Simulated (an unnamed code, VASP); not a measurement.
# Two plane-wave programs on B2P3

```
CELL_PARAMETERS angstrom
4.48013 0.00000 0.00000
0.00000 4.48013 0.00000
0.00000 0.00000 4.48013
ATOMIC_POSITIONS crystal
B 0.00000 0.00000 0.00000
B 0.50000 0.50000 0.50000
P 0.50000 0.00000 0.00000
P 0.00000 0.50000 0.00000
P 0.00000 0.00000 0.50000
```

Alike in both runs: task relaxation of cell and atoms; functional PBE; k mesh 4 × 4 × 4; occupations gaussian, width 0.1 eV; no spin polarisation.

|  | VASP | unnamed code |
| --- | --- | --- |
| version | VASP 6.6.1 | unnamed code |
| potentials or method | VASP PAW PBE potentials, release 64 (B, P), cutoff 600 eV | scalar-relativistic, plane waves, PAW |
| valence electrons in the cell | 21 | 21 |

|  | VASP | unnamed code | unnamed code less VASP |
| --- | --- | --- | --- |
| gap on the k mesh at the Fermi level, each at its own relaxed structure (eV) | none | none | - |
| relaxed volume (Å³/atom) | 12.73 | 12.77 | +0.039 |
| relaxed cell length with the largest relative difference (Å) | 3.993 | 3.997 | +0.0041 |

A gap of «none» marks a metal or a gap that the smearing closes.

Noted on VASP's run: the volume moved by over 15 %.

Run times:

|  | VASP | unnamed code |
| --- | --- | --- |
| wall time | not given | 7.4 s |
| run on | 1 core | 1 thread |
| processor | Intel Xeon 6975P-C (Granite Rapids) | Arm Neoverse V1 |
| launch command | `mpirun -np 1 vasp_std > vasp.out` | `dft run input.yaml --threads 1 --pin off --max-ram 2560MiB --backend cpu --events-out ev --progress --plain --runs-dir out` |

Each time is that of a single run on a shared host, so it is rough. The unnamed code's time covers its whole relaxation, of 6 steps. The unnamed code was a development build. These times show the scale of the cost.
